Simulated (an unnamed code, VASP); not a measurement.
# One calculation of CsH, two programs

```xyz
4
Lattice="5.3394 0.0000 0.0000 -2.6697 4.6241 0.0000 0.0000 0.0000 6.3516" Properties=species:S:1:pos:R:3 pbc="T T T"
Cs    0.0000    3.0827   -0.3970
Cs    2.6697    1.5414    2.7788
H     0.0000    3.0827    2.7788
H     2.6697    1.5414    5.9546
```

Alike in both runs: task single point; functional PBE; k mesh 6 × 6 × 4; no spin polarisation.

```csv
,VASP,unnamed code
version,VASP 6.6.1,unnamed code
potentials or method,"VASP PAW PBE potentials, release 64 (Cs_sv, H)","plane waves, PAW"
plane-wave cutoff (eV),520,420
occupations,"gaussian, width 0.01 eV",fixed
valence electrons in the cell,20,20
```

The unnamed code gave:

* gap on the k mesh at the Fermi level (eV): 2.96
* pressure (GPa): 0.1
* traceless stress, the component that is largest in VASP (GPa): 0.08

What did VASP give for the same quantities?

gap on the k mesh at the Fermi level (eV): 2.96; pressure (GPa): 0.1; traceless stress, the component that is largest in VASP (GPa): 0.09.

The unnamed code's warnings: structure snapped to symmetry.

Spin-orbit coupling is off throughout.

Time and hardware:

- unnamed code: 2.6 s of wall time on 4 threads of an Arm Neoverse N1, started by `dft run input.yaml --threads 4 --pin off --max-ram 3686MiB --backend cpu --events-out ev --progress --plain --runs-dir out`.

Each run was timed once on a shared host, so it is rough. A time includes anything else that the run computed. The unnamed code was a development build. These times show the scale of the cost.
